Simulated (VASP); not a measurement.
# Li2Se (Fm-3m) in VASP: single point with PBE

Aim: the single point of Li2Se with PBE.

Everything below comes from runs of VASP 6.6.1. Logs are shortened: lines on timing, memory, paths and dates and some standing lists are left out, and cuts for length are marked.

## Step 1: The cell of the first run

The structure is cubic, space group Fm-3m (No. 225). The conventional cell has a = 6.005 Å, b = 6.005 Å, c = 6.005 Å, α = 90.00°, β = 90.00°, γ = 90.00°. Within 3.4 Å of Li (site symmetry -43m) lie 4 Se at 2.60 Å and 6 Li at 3.00 Å. Within 3.4 Å of Se (site symmetry m-3m) lie 8 Li at 2.60 Å.

## Step 2: Single point, PBE

INCAR reads:

```
PREC = Accurate
ENCUT = 750
EDIFF = 1E-6
ISMEAR = 0
SIGMA = 0.01
LREAL = False
LASPH = True
NELM = 120
ALGO = Normal
ISIF = 2
LWAVE = False
LCHARG = False
GGA = PE
NBANDS = 13
GGA_COMPAT = False
```

KPOINTS reads:

```
Automatic mesh
0
Gamma
  3 3 3
```

POSCAR reads:

```
Li2Se
1.0
    0.0000000000      3.0025000000      3.0025000000
    3.0025000000      0.0000000000      3.0025000000
    3.0025000000      3.0025000000      0.0000000000
Li Se
2 1
Direct
    0.2500000000      0.2500000000      0.2500000000
    0.7500000000      0.7500000000      0.7500000000
    0.0000000000      0.0000000000      0.0000000000
```

Potentials or basis: VASP PAW PBE potentials, release 64 (Li_sv, Se).

On the command line:

```console
> cat potpaw_PBE.64/Li_sv/POTCAR potpaw_PBE.64/Se/POTCAR > POTCAR
> mpirun -np 1 vasp_std > vasp.out
```

OUTCAR:

```text
PREC = Accurate
   ENCUT = 750
   EDIFF = 1E-6
   ISMEAR = 0
   LREAL = False
   LASPH = True
   NELM = 120
   ISIF = 2
   GGA = PE

 ion  position               nearest neighbor table
   1  0.250  0.250  0.250-   3 2.60   3 2.60   3 2.60   3 2.60
   2  0.750  0.750  0.750-   3 2.60   3 2.60   3 2.60   3 2.60
   3  0.000  0.000  0.000-   1 2.60   2 2.60   2 2.60   2 2.60   2 2.60   1 2.60   1 2.60   1 2.60

  LATTYP: Found a face centered cubic cell.
 ALAT       =     6.0050000000

  Lattice vectors:

 A1 = (   0.0000000000,   3.0025000000,   3.0025000000)
 A2 = (   3.0025000000,   0.0000000000,   3.0025000000)
 A3 = (   3.0025000000,   3.0025000000,   0.0000000000)

Analysis of symmetry for initial positions (statically):
=====================================================================
 Subroutine PRICEL returns:
 Original cell was already a primitive cell.

 Routine SETGRP: Setting up the symmetry group for a
 face centered cubic supercell.

 Subroutine GETGRP returns: Found 48 space group operations
 (whereof 48 operations were pure point group operations)
 out of a pool of 48 trial point group operations.

The static configuration has the point symmetry O_h .

Analysis of symmetry for dynamics (positions and initial velocities):
=====================================================================
 Subroutine PRICEL returns:
 Original cell was already a primitive cell.

 Routine SETGRP: Setting up the symmetry group for a
 face centered cubic supercell.

 Subroutine GETGRP returns: Found 48 space group operations
 (whereof 48 operations were pure point group operations)
 out of a pool of 48 trial point group operations.

The dynamic configuration has the point symmetry O_h .

 Subroutine INISYM returns: Found 48 space group operations
 (whereof 48 operations are pure point group operations),
 and found     1 'primitive' translations

----------------------------------------------------------------------------------------

                                     Primitive cell

  volume of cell :      54.1351

  direct lattice vectors                    reciprocal lattice vectors
     0.000000000  3.002500000  3.002500000    -0.166527893  0.166527893  0.166527893
     3.002500000  0.000000000  3.002500000     0.166527893 -0.166527893  0.166527893
     3.002500000  3.002500000  0.000000000     0.166527893  0.166527893 -0.166527893

  length of vectors
     4.246176221  4.246176221  4.246176221     0.288434772  0.288434772  0.288434772

  position of ions in fractional coordinates (direct lattice)
     0.250000000  0.250000000  0.250000000
     0.750000000  0.750000000  0.750000000
     0.000000000  0.000000000  0.000000000

  ion indices of the primitive-cell ions
   primitive index   ion index
                 1           1
                 2           2
                 3           3

----------------------------------------------------------------------------------------

 KPOINTS: Automatic mesh

Automatic generation of k-mesh.
 Grid dimensions read from file:
 generate k-points for:    3    3    3

 Generating k-lattice:

  Cartesian coordinates                     Fractional coordinates (reciprocal lattice)
    -0.055509298  0.055509298  0.055509298     0.333333333  0.000000000  0.000000000
     0.055509298 -0.055509298  0.055509298     0.000000000  0.333333333  0.000000000
     0.055509298  0.055509298 -0.055509298     0.000000000  0.000000000  0.333333333

  Length of vectors
     0.096144924  0.096144924  0.096144924

  Shift w.r.t. Gamma in fractional coordinates (k-lattice)
     0.000000000  0.000000000  0.000000000

 Subroutine IBZKPT returns following result:
 ===========================================

 Found      4 irreducible k-points:

 Following reciprocal coordinates:
            Coordinates               Weight
  0.000000  0.000000  0.000000      1.000000
  0.333333  0.000000  0.000000      8.000000
  0.333333  0.333333  0.000000      6.000000
 -0.333333  0.333333  0.000000     12.000000
   k-points           NKPTS =      4   k-points in BZ     NKDIM =      4   number of bands    NBANDS=     13
   number of dos      NEDOS =    301   number of ions     NIONS =      3
   total plane-waves  NPLWV =  64000
   dimension x,y,z NGX =    40 NGY =   40 NGZ =   40
   dimension x,y,z NGXF=    80 NGYF=   80 NGZF=   80
   ions per type =               2   1
   NGX,Y,Z   is equivalent  to a cutoff of  15.66, 15.66, 15.66 a.u.
   NGXF,Y,Z  is equivalent  to a cutoff of  31.32, 31.32, 31.32 a.u.
 SYSTEM =  unknown system
   PREC   = accura    normal or accurate (medium, high low for compatibility)
   ISTART =      0    job   : 0-new  1-cont  2-samecut
   ICHARG =      2    charge: 1-file 2-atom 10-const
   ISPIN  =      1    spin polarized calculation?
   LNONCOLLINEAR =      F non collinear calculations
   LSORBIT =      F    spin-orbit coupling
   LASPH  =      T    aspherical Exc in radial PAW
   ENCUT  =  750.0 eV  55.12 Ry    7.42 a.u.   9.48  9.48  9.48*2*pi/ulx,y,z
   NELM   =    120;   NELMIN=  2; NELMDL= -5     # of ELM steps
   EDIFF  = 0.1E-05   stopping-criterion for ELM
   LREAL  =      F    real-space projection
   EDIFFG = 0.1E-04   stopping-criterion for IOM
   NSW    =      0    number of steps for IOM
   IBRION =     -1    ionic relax: 0-MD 1-quasi-New 2-CG
   NFREE  =      0    steps in history (QN), initial steepest desc. (CG)
   ISIF   =      2    stress and relaxation
   ISYM   =      2    0-nonsym 1-usesym 2-fastsym
   POTIM  = 0.5000    time-step for ionic-motion
   TEBEG  =    0.0;   TEEND  =   0.0 temperature during run
   PSTRESS=    0.0 pullay stress
   NELECT =      12.0000    total number of electrons
   NUPDOWN=      -1.0000    fix difference up-down
   EMIN   =  10.00;   EMAX   =-10.00  energy-range for DOS
   EFERMI =   0.00;   METHOD = LEGACY
   ISMEAR =     0;   SIGMA  =   0.01  broadening in eV -4-tet -1-fermi 0-gaus
   EFERMI_NEDOS =   21; number of points for ismear=-14 and -15
   IALGO  =     38    algorithm
   IMIX   =      4    mixing-type and parameters
     AMIX     =   0.40;   BMIX     =  1.00
     AMIX_MAG =   1.60;   BMIX_MAG =  1.00
  volume/ion in A,a.u.               =      18.05       121.77
  Fermi-wavevector in a.u.,A,eV,Ry     =   0.990776  1.872296 13.355989  0.981637
  Thomas-Fermi vector in A             =   2.122471
   LORBIT       =      0    0 simple, 1 ext, 2 COOP (PROOUT), +10 PAW based schemes
   GGA     = PE    functional components
   LHFCALC =     F    Hartree Fock is set to
   AEXX    =    0.0000 exact exchange contribution
   IVDW    =     0    specifies the selected vdW correction
   LEPSILON=     F    determine dielectric tensor
   LRPA    =     F    only Hartree local field effects (RPA)
 non-spin polarized calculation
 Gauss-broadening in eV      SIGMA  =   0.01
  energy-cutoff  :      750.00
  volume of cell :       54.14
 maximum number of plane-waves:      2565
 NGX is ok and might be reduce to    40

 number of electron      12.0000004 magnetization

 Free energy of the ion-electron system (eV)
  ---------------------------------------------------
  ext. energy  EPLUGINS =         0.00000000
  ---------------------------------------------------
  free energy    TOTEN  =       -11.05748146 eV

  energy without entropy =      -11.05748146  energy(sigma->0) =      -11.05748146

 E-fermi :   1.1445     XC(G=0):  -8.2455

 val. band max:        1.0349746309   @ k =   0.0000   0.0000   0.0000
 cond. band min:       4.4045030211   @ k =   0.0000   0.0000   0.0000
 fundamental gap:      3.3695283902
 Fermi energy:         1.1444731206

 k-point     1 :       0.0000    0.0000    0.0000
  band No.  band energies     occupation
      1     -43.7394      2.00000
      2     -43.7158      2.00000
      3     -10.3459      2.00000
      4       1.0350      2.00000
      5       1.0350      2.00000
      6       1.0350      2.00000
      7       4.4045      0.00000
      8       6.6278      0.00000
      9       6.6278      0.00000
     10       6.6278      0.00000
     11      11.5926      0.00000
     12      11.5926      0.00000
     13      11.9265      0.00000

 k-point     2 :       0.3333    0.0000    0.0000
  band No.  band energies     occupation
      1     -43.7332      2.00000
      2     -43.7213      2.00000
      3     -10.0791      2.00000
      4      -1.3405      2.00000
      5       0.6197      2.00000
      6       0.6197      2.00000
      7       5.8481      0.00000
      8       7.1345      0.00000
      9       7.1345      0.00000
     10       8.4727      0.00000
     11      10.5934      0.00000
     12      10.5934      0.00000
     13      12.7597      0.00000

 k-point     3 :       0.3333    0.3333    0.0000
  band No.  band energies     occupation
      1     -43.7331      2.00000
      2     -43.7212      2.00000
      3      -9.9960      2.00000
      4      -0.8674      2.00000
      5      -0.1225      2.00000
      6      -0.1225      2.00000
      7       4.6648      0.00000
      8       7.0377      0.00000
      9       9.4143      0.00000
     10       9.4143      0.00000
     11      10.2335      0.00000
     12      13.2876      0.00000
     13      14.6588      0.00000

 k-point     4 :      -0.3333    0.3333    0.0000
  band No.  band energies     occupation
      1     -43.7271      2.00000
      2     -43.7270      2.00000
      3      -9.8916      2.00000
      4      -1.2718      2.00000
      5      -0.8696      2.00000
      6       0.0469      2.00000
      7       5.6185      0.00000
      8       8.3358      0.00000
      9       9.3911      0.00000
     10       9.5824      0.00000
     11      10.0182      0.00000
     12      10.1212      0.00000
     13      14.3731      0.00000

------------------------ aborting loop because EDIFF is reached ----------------------------------------

  FORCE on cell =-STRESS in cart. coord.  units (eV):
  Direction    XX          YY          ZZ          XY          YZ          ZX
  --------------------------------------------------------------------------------------
  -------------------------------------------------------------------------------------
  Total        0.1061547      0.1061547      0.1061547      0.0000000     -0.0000000      0.0000000
  in kB        3.1417450      3.1417450      3.1417450      0.0000000     -0.0000000      0.0000000
  external PRESSURE =       3.1417450 kB  Pullay stress =       0.0000000 kB

 VOLUME and BASIS-vectors are now :
 -----------------------------------------------------------------------------
  energy-cutoff  :      750.00
  volume of cell :       54.14
      direct lattice vectors                 reciprocal lattice vectors
     0.000000000  3.002500000  3.002500000    -0.166527893  0.166527893  0.166527893
     3.002500000  0.000000000  3.002500000     0.166527893 -0.166527893  0.166527893
     3.002500000  3.002500000  0.000000000     0.166527893  0.166527893 -0.166527893

 POSITION                                       TOTAL-FORCE (eV/Angst)
 -----------------------------------------------------------------------------------
      1.50125      1.50125      1.50125         0.000000      0.000000      0.000000
      4.50375      4.50375      4.50375        -0.000000      0.000000     -0.000000
      0.00000      0.00000      0.00000         0.000000     -0.000000     -0.000000
 -----------------------------------------------------------------------------------
    total drift:                                0.000000     -0.000000      0.000000

  FREE ENERGIE OF THE ION-ELECTRON SYSTEM (eV)
  ---------------------------------------------------
  free  energy   TOTEN  =       -11.0574814554 eV

  energy  without entropy=      -11.0574814554  energy(sigma->0) =      -11.05748146
```

Wall time 11 s (1 thread of AMD EPYC 7R13 (Zen 3), shared host); peak memory 0.19 GiB.

Results:

| Item | Value |
| --- | --- |
| Free energy | -11.0575 eV |
| Pressure | 0.3 GPa |
| Band gap on the k mesh | 3.37 eV |

Caveat: the k points lie up to 0.60 Å⁻¹ apart; an odd mesh through Γ misses points on the zone boundary, where band edges can lie. Expect the measured gap to be larger: semilocal functionals such as PBE lack the derivative discontinuity.
